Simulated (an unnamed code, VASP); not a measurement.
Two plane-wave programs on Cd4Se3

```
Cd Se
1.0
     4.07922    0.00000    0.00000
    -2.03961    3.53271    0.00000
     0.00000    0.00000   12.49172
Cd Se
4 3
Direct
  0.00000 0.00000 0.39139
  0.00000 0.00000 0.60861
  0.66667 0.33333 0.86885
  0.33333 0.66667 0.13115
  0.66667 0.33333 0.26483
  0.33333 0.66667 0.73517
  0.00000 0.00000 0.00000
```

Alike in both runs: functional PBE; k mesh 12 × 12 × 4; occupations gaussian, width 0.1 eV; no spin polarisation.

The unnamed code relaxed the structure, and its values are those at the end. VASP's run is a single point on that final structure, the one shown.

|  | VASP | unnamed code |
| --- | --- | --- |
| version | VASP 6.6.1 | unnamed code |
| potentials or method | VASP PAW PBE potentials, release 64 (Cd, Se) | scalar-relativistic, plane waves, PAW |
| plane-wave cutoff (eV) | 520 | 420 |
| valence electrons in the cell | 66 | 128 |

```tsv
	VASP	unnamed code	unnamed code less VASP
gap on the k mesh at the Fermi level (eV)	none	none	-
pressure (GPa)	0.3	0.0	-0.28
```

A gap of «none» marks a metal or a gap that the smearing closes. VASP's potentials hold 66 valence electrons a cell and the unnamed code's 128, so a difference there can come from the potentials and not from the codes.

How long it took:

|  | unnamed code | VASP |
| --- | --- | --- |
| wall time | 110 s | not given |
| run on | 1 thread | 1 core |
| processor | Intel Xeon 6975P-C (Granite Rapids) | Intel Xeon Platinum 8559C (Emerald Rapids) |
| launch command | `dft run input.yaml --threads 1 --pin off --max-ram 2560MiB --backend cpu --events-out ev --progress --plain --runs-dir out` | `mpirun -np 1 vasp_std > vasp.out` |

Each time is that of a single run on a shared host, so it is rough. The unnamed code's time covers its whole relaxation, of 4 steps. The unnamed code was a development build.
